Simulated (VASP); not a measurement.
C:

```
CELL_PARAMETERS angstrom
2.50984 0.00000 0.00000
-1.25492 2.17359 0.00000
0.00000 0.00000 8.28025
ATOMIC_POSITIONS crystal
C 0.00000 0.00000 0.00081
C 0.33333 0.66667 0.24925
C 0.00000 0.00000 0.50081
C 0.66667 0.33333 0.74925
C 0.00000 0.00000 0.18669
C 0.33333 0.66667 0.43825
C 0.00000 0.00000 0.68669
C 0.66667 0.33333 0.93825
```

Base run:

```yaml
Program: VASP 6.6.1
Functional: r2SCAN
Potentials_or_basis: VASP PAW PBE potentials, release 64 (C)
Cutoff: 520 eV
k_mesh: 12 × 12 × 4
Occupations: gaussian, width 0.01 eV
Spin: no spin polarisation
```

Its results: band gap on the k mesh 4.78 eV (least direct gap 5.55 eV); pressure 1.1 GPa; largest force 0.007 eV/Å.

The run is repeated on the same cell with these changes: functional from r2SCAN to LDA; potentials or basis from VASP PAW PBE potentials, release 64 (C) to VASP PAW LDA potentials, release 64 (C). What comes out?

Band gap on the k mesh 4.52 eV (least direct gap 5.27 eV); pressure -9.2 GPa; largest force 0.006 eV/Å.

Caveats: the PAW data sets were made with another functional, which shifts forces and pressure a little (at least some runs); the cell stands under tension (at least some runs).

A k mesh can miss the band edges.

Wall times with 8 atoms in the input: LDA single point, 42 s; r2SCAN single point, 2.8 min. They ran on one MPI rank of Intel Xeon Platinum 8259CL (Skylake/Cascade Lake). Launch command: `mpirun -np 1 vasp_std > vasp.out`. Each time covers all that its run computed. The hosts were shared with other jobs.
